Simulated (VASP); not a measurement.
A run of VASP 6.6.1:

Contents of INCAR:

```
SYSTEM = KBr
  ALGO = Normal
  EDIFF = 1E-6
  ENCUT = 520
  GGA = PS
  ISIF = 2
  ISMEAR = 0
  LASPH = .True.
  LCHARG = .True.
  LELF = .True.
  LREAL = .False.
  LVHAR = .True.
  LWAVE = .False.
  NBANDS = 15
  NELM = 100
  PREC = Accurate
  SIGMA = 0.01
```

The input KPOINTS:

```
k-points
0
Gamma
  6 6 6
  0 0 0
```

File POSCAR:

```
KBr
1.0
    0.0000000000      2.9590403005      2.9590403005
    2.9590403005      0.0000000000      2.9590403005
    2.9590403005      2.9590403005      0.0000000000
K Br
1 1
Direct
    0.0000000000      0.0000000000      0.0000000000
    0.5000000000      0.5000000000      0.5000000000
```

Potentials or basis: VASP PAW PBE potentials, release 64 (K_sv, Br).

Run with:

```console
$ cat potpaw_PBE.64/K_sv/POTCAR potpaw_PBE.64/Br/POTCAR > POTCAR
$ mpirun -np 1 vasp_std > vasp.out
```

Hardware: 1 thread of Intel(R) Xeon(R) Platinum 8488C (Sapphire Rapids), on a shared host.

**Question.** How long does it take, and how much memory?

**Answer.** It took 12 s on 1 thread of Intel(R) Xeon(R) Platinum 8488C (Sapphire Rapids), with other jobs on the host, peak memory 0.17 GiB. Counts: scf iterations 12, k points 16.
